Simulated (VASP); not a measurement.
Wanted: the native input for a VASP 6.6.1 run.

```yaml
Task: single point
Functional: LDA
Potentials_or_basis: VASP PAW LDA potentials, release 64 (Hf_pv, O)
Cutoff: 600 eV
k_mesh: 4 × 4 × 4
Occupations: gaussian, width 0.1 eV
Spin: no spin polarisation
Dipole_correction: no
Further_INCAR_settings: ALGO = Normal; EDIFF = 1e-06; NBANDS = 56
```

The structure of HfO2 lies in POSCAR:

```
HfO2
1.0
    5.0941750100      0.0000000000      0.0000000000
    0.0000000000      5.1506447000      0.0000000000
   -0.8761689800      0.0000000000      5.2029535000
Hf O
4 8
Direct
    0.2761357800      0.4580646800      0.7079073300
    0.7238642200      0.9580646800      0.7920926700
    0.7238642200      0.5419353200      0.2920926700
    0.2761357800      0.0419353200      0.2079073300
    0.4479978200      0.7425259500      0.9785779900
    0.5520021800      0.2425259500      0.5214220100
    0.5520021800      0.2574740500      0.0214220100
    0.4479978200      0.7574740500      0.4785779900
    0.0683607800      0.3307588800      0.3462527800
    0.9316392200      0.8307588800      0.1537472200
    0.9316392200      0.6692411200      0.6537472200
    0.0683607800      0.1692411200      0.8462527800
```

The input as run:

INCAR

```
ALGO = Normal
EDIFF = 1E-6
ENCUT = 600
GGA = CA
GGA_COMPAT = F
ISIF = 2
ISMEAR = 0
LASPH = T
LCHARG = T
LELF = T
LREAL = F
LVHAR = T
LWAVE = F
NBANDS = 56
NELM = 120
PREC = Accurate
SIGMA = 0.1
```

KPOINTS

```
k-points
0
Gamma
  4 4 4
```

Potentials or basis: VASP PAW LDA potentials, release 64 (Hf_pv, O).

Launch:

```bash
$ cat potpaw_LDA.64/Hf_pv/POTCAR potpaw_LDA.64/O/POTCAR > POTCAR
$ mpirun -np 1 vasp_std > vasp.out
```

Results of the run:

| Property | Result |
| --- | --- |
| Pressure | -7.4 GPa |
| Largest force | 0.094 eV/Å |
| Band gap on the k mesh | 3.90 eV (least direct gap 3.99 eV) |

Caveat: the cell stands under tension; spin-orbit coupling is left out, which moves the levels of the heavy elements.

Run time: 5.1 min on 1 thread of Oxide Virtual Turin-like Processor (shared host), peak memory 0.31 GiB.
